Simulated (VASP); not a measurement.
Crystal: TiVC4N4.

```
Ti V C N
1.0
     5.90687    0.00000    0.00000
     0.00000    5.90687    0.00000
     0.00000    0.00000    5.90687
Ti V C N
1 1 4 4
Direct
  0.00000 0.00000 0.00000
  0.50000 0.50000 0.50000
  0.18942 0.18942 0.18942
  0.18942 0.81058 0.81058
  0.81058 0.18942 0.81058
  0.81058 0.81058 0.18942
  0.30378 0.30378 0.30378
  0.30378 0.69622 0.69622
  0.69622 0.30378 0.69622
  0.69622 0.69622 0.30378
```

| Property | Result |
| --- | --- |
| Program | VASP 6.6.1 |
| Task | relaxation of cell and atoms |
| Functional | PBE |
| Potentials or basis | VASP PAW PBE potentials, release 64 (Ti_sv, V_sv, C, N) |
| Cutoff | 600 eV |
| k mesh | 4 × 4 × 4 |
| Occupations | gaussian, width 0.1 eV |
| Spin | collinear spin, ferromagnetic start |
| Starting moments | [1.0, 2.0, 0.0, 0.0, 0.0, 0.0, 0.0, 0.0, 0.0, 0.0] μB |

At the start: pressure 5.4 GPa; volume 20.61 Å³/atom.

How do energy, volume and symmetry change on relaxing?

Over 16 steps the energy falls by 100.0 meV/atom and the volume is 21.14 Å³/atom (+2.6 %); space group P-43m (No. 215, to 0.1 Å) before and after; moment 0.12 μB per cell.

Step by step:
```tsv
step	energy change (eV)	largest force (eV/Å)	pressure (GPa)	volume (Å³)
1	0.0000	3.3380	5.37	206.10
2	2.9418	9.2379	-13.21	227.38
3	-0.2524	3.5845	-0.61	210.13
4	-0.8652	1.7447	-3.12	219.64
5	-0.8855	1.4415	-3.42	221.81
6	-0.2002	6.8355	7.59	213.12
7	-0.9448	0.4172	-1.34	219.74
8	-0.9448	0.4502	-1.29	219.69
9	-0.9773	0.3034	-0.88	216.52
10	-0.9994	0.0807	-0.10	211.82
11	-0.9996	0.0938	0.00	211.26
12	-0.9996	0.0901	-0.02	211.42
13	-0.9993	0.2056	0.27	211.26
14	-0.9998	0.0812	0.09	211.36
15	-1.0001	0.0455	0.07	211.39
16	-1.0003	0.0013	0.04	211.43
```

Final structure:
```
Ti V C N
1.0
     5.95738    0.00000    0.00000
     0.00000    5.95738    0.00000
     0.00000    0.00000    5.95738
Ti V C N
1 1 4 4
Direct
  0.00000 0.00000 0.00000
  0.50000 0.50000 0.50000
  0.20107 0.20107 0.20107
  0.20107 0.79893 0.79893
  0.79893 0.20107 0.79893
  0.79893 0.79893 0.20107
  0.31684 0.31684 0.31684
  0.31684 0.68316 0.68316
  0.68316 0.31684 0.68316
  0.68316 0.68316 0.31684
```

Cost: the PBE cell relaxation behind this (10 atoms in its input) took 85 min on one MPI rank of virtual AMD Turin. Command: `mpirun -np 1 vasp_std > vasp.out`. The host was shared, so the time is rough.
